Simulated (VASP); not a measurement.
Write the native input for VASP 6.6.1 that does the following.

| Property | Result |
| --- | --- |
| Task | single point |
| Functional | PBE |
| Potentials or basis | VASP PAW PBE potentials, release 64 (Zr_sv, H) |
| Cutoff | 500 eV |
| k mesh | 4 × 4 × 4 |
| Occupations | gaussian, width 0.1 eV |
| Spin | no spin polarisation |
| Dipole correction | no |
| Further INCAR settings | ALGO = Normal; EDIFF = 1e-06; NBANDS = 18 |

The structure of ZrH6 lies in POSCAR:

```
ZrH6
1.0
    3.8707293200      0.0000000000      0.0000000000
    0.0000000000      3.8707293200      0.0000000000
    0.0000000000      0.0000000000      3.8707293200
Zr H
1 6
Direct
    0.5000000000      0.5000000000      0.5000000000
    0.0000000000      0.0000000000      0.6992950400
    0.0000000000      0.0000000000      0.3007049600
    0.0000000000      0.6992950400      0.0000000000
    0.0000000000      0.3007049600      0.0000000000
    0.3007049600      0.0000000000      0.0000000000
    0.6992950400      0.0000000000      0.0000000000
```

The cell was generated, and may not be a known phase.

The input as run:

INCAR

```
PREC     = Accurate       # precision mode
ENCUT    = 500            # plane-wave cutoff, eV
EDIFF    = 1E-6           # SCF threshold, eV
ISMEAR   = 0              # smearing method
SIGMA    = 0.1            # smearing width, eV
LREAL    = False          # projectors in reciprocal space
LASPH    = True           # aspherical terms in the spheres
NELM     = 120            # most SCF steps
ALGO     = Normal         # electronic algorithm
ISIF     = 2              # what is computed and relaxed
LWAVE    = False          # write WAVECAR
LCHARG   = True           # write CHGCAR
GGA      = PE             # functional
LELF     = True           # ELF
LVHAR    = True         
NBANDS   = 18             # bands
GGA_COMPAT= False
```

KPOINTS

```
regular mesh
0
Gamma
  4 4 4
```

Potentials or basis: VASP PAW PBE potentials, release 64 (Zr_sv, H).

Launch:

```sh
$ cat potpaw_PBE.64/Zr_sv/POTCAR potpaw_PBE.64/H/POTCAR > POTCAR
$ mpirun -np 1 vasp_std > vasp.out
```

It gave:

```json
{
  "Pressure": "-23.5 GPa",
  "Largest force": "0.249 eV/Å",
  "Band gap on the k mesh": "zero (bands 9 and 10 overlap by 2.96 eV)"
}
```

Caveat: the k points lie up to 0.41 Å⁻¹ apart, too coarse for converged energies and pressures of a metal.

Wall time 12 s on 1 thread of Intel(R) Xeon(R) Processor (Emerald Rapids) (shared host), peak memory 0.15 GiB.
